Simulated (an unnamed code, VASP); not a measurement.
One calculation of CdI2, two programs

File POSCAR:

```
CdI2
1.0
    4.2440000000      0.0000000000      0.0000000000
   -2.1220000000      3.6754118137      0.0000000000
    0.0000000000      0.0000000000      6.8590000000
Cd I
1 2
Direct
    0.0000000000      0.0000000000      0.0000000000
    0.3333333333      0.6666666667      0.2524926357
    0.6666666667      0.3333333333      0.7475073643
```

INCAR.step1

```
ALGO = Normal
EDIFF = 1E-5
ENCUT = 440
GGA = PE
GGA_COMPAT = False
ISMEAR = -1
ISYM = 0
LASPH = True
LCHARG = False
LREAL = False
LWAVE = True
NBANDS = 20
NELM = 120
PREC = Accurate
SIGMA = 0.02
```

Contents of INCAR.step2:

```
ALGO = Normal
EDIFF = 1E-8
ENCUT = 440
GGA_COMPAT = False
ISIF = 2
ISMEAR = -1
ISTART = 1
ISYM = 0
LASPH = True
LCHARG = False
LEFG = True
LMIXTAU = True
LREAL = False
LWAVE = False
METAGGA = R2SCAN
NBANDS = 20
NELM = 120
PREC = Accurate
SIGMA = 0.02
```

KPOINTS

```
k-points
0
Gamma
  8 8 4
```

Input for the unnamed code:

```yaml
crystal:
  lattice:
    - [4.244, 0.0, 0.0]
    - [-2.122, 3.6754118137, 0.0]
    - [0.0, 0.0, 6.859]
  atoms:
    - { symbol: Cd, position: [0.0, 0.0, 0.0] }
    - { symbol: I, position: [0.3333333333, 0.6666666667, 0.2524926357] }
    - { symbol: I, position: [0.6666666667, 0.3333333333, 0.7475073643] }
  symmetry: { detect: false }
kpoints:
  mp_grid: { grid: [8, 8, 4] }
scf:
  occupations: { method: fermi_dirac, width: 0.02 }
hamiltonian:
  xc: r2scan
  pseudopotentials: { kind: paw }
output:
  forces: true
  stress: true
  populations: true
  efg: { quadrupole_moments_barn: { I: -0.68822 }, contact_densities: true }
```

Alike in both runs: task electric field gradients; functional r2SCAN; k mesh 8 × 8 × 4; occupations fermi-dirac, width 0.02 eV; no spin polarisation.

```csv
,VASP,unnamed code
version,VASP 6.6.1,unnamed code
potentials or method,"VASP PAW PBE potentials, release 64 (Cd, I)","plane-wave PAW, scalar-relativistic"
plane-wave cutoff (eV),440,500
valence electrons in the cell,26,54
```

|  | VASP | unnamed code | unnamed code less VASP |
| --- | --- | --- | --- |
| gap on the k mesh at the Fermi level (eV) | 2.76 | 2.77 | +0.014 |
| pressure (GPa) | 0.8 | 0.7 | -0.03 |
| traceless stress, the component that is largest in VASP (GPa) | -0.08 | -0.07 | +0.011 |
| rms of the force components (eV/Å) | 0.029 | 0.039 | +0.0106 |
| size of Vzz on the site where it differs most (V/Å²) | 0.2 | 1.1 | +0.95 |

VASP's potentials were made for PBE, not for r2SCAN. Atom by atom the forces differ by 0.011 eV/Å (rms over components). The functional is the same, so the differences come from potentials, cutoffs and numerics. VASP's potentials hold 26 valence electrons a cell and the unnamed code's 54, so a difference there can come from the potentials and not from the codes.

Spin-orbit coupling is off throughout.

Cost of the runs:

|  | unnamed code | VASP |
| --- | --- | --- |
| wall time | 90 s | not given |
| run on | 1 thread | 1 core |
| processor | Intel Xeon Platinum 8375C (Ice Lake) | virtual AMD Turin |
| launch command | `dft run input.yaml --threads 1 --pin off --max-ram 3072MiB --backend cpu --events-out ev --progress --plain --runs-dir out` | `mpirun -np 1 vasp_std > vasp.out` |

Each time is that of a single run on a host shared with other jobs, which can slow it. A run may also have computed things that aren't shown. The unnamed code was a development build. These times show the scale of the cost.
